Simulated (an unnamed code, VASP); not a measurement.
# Two plane-wave programs on Cd

```
CELL_PARAMETERS angstrom
2.94537 0.00000 0.00000
-1.47268 2.55076 0.00000
0.00000 0.00000 5.60468
ATOMIC_POSITIONS crystal
Cd 0.33333 0.66667 0.25000
Cd 0.66667 0.33333 0.75000
```

Alike in both runs: functional PBEsol; k mesh 18 × 18 × 8; occupations gaussian, width 0.1 eV; no spin polarisation.

The unnamed code relaxed the structure, and its values are those at the end. VASP's run is a single point on that final structure, the one shown.

```csv
,VASP,unnamed code
version,VASP 6.6.1,unnamed code
potentials or method,"VASP PAW PBE potentials, release 64 (Cd)","scalar-relativistic, plane waves, PAW"
plane-wave cutoff (eV),520,420
valence electrons in the cell,24,40
```

|  | VASP | unnamed code | unnamed code less VASP |
| --- | --- | --- | --- |
| gap on the k mesh at the Fermi level (eV) | none | none | - |
| pressure (GPa) | 0.4 | 0.0 | -0.43 |

VASP's potentials were made for PBE, not for PBEsol. A gap of «none» marks a metal or a gap that the smearing closes. With one functional, cell and mesh, what is left measures potentials, basis and numerics. VASP's potentials hold 24 valence electrons a cell and the unnamed code's 40, so a difference there can come from the potentials and not from the codes.

How long it took:

- unnamed code: 32 s of wall time on 1 thread of an Intel Xeon Platinum 8488C (Sapphire Rapids), started by `dft run input.yaml --threads 1 --pin off --max-ram 2560MiB --backend cpu --events-out ev --progress --plain --runs-dir out`.

Each time is that of a single run on a host shared with other jobs, which can slow it. The unnamed code's time covers its whole relaxation, of 6 steps. The unnamed code was a development build.
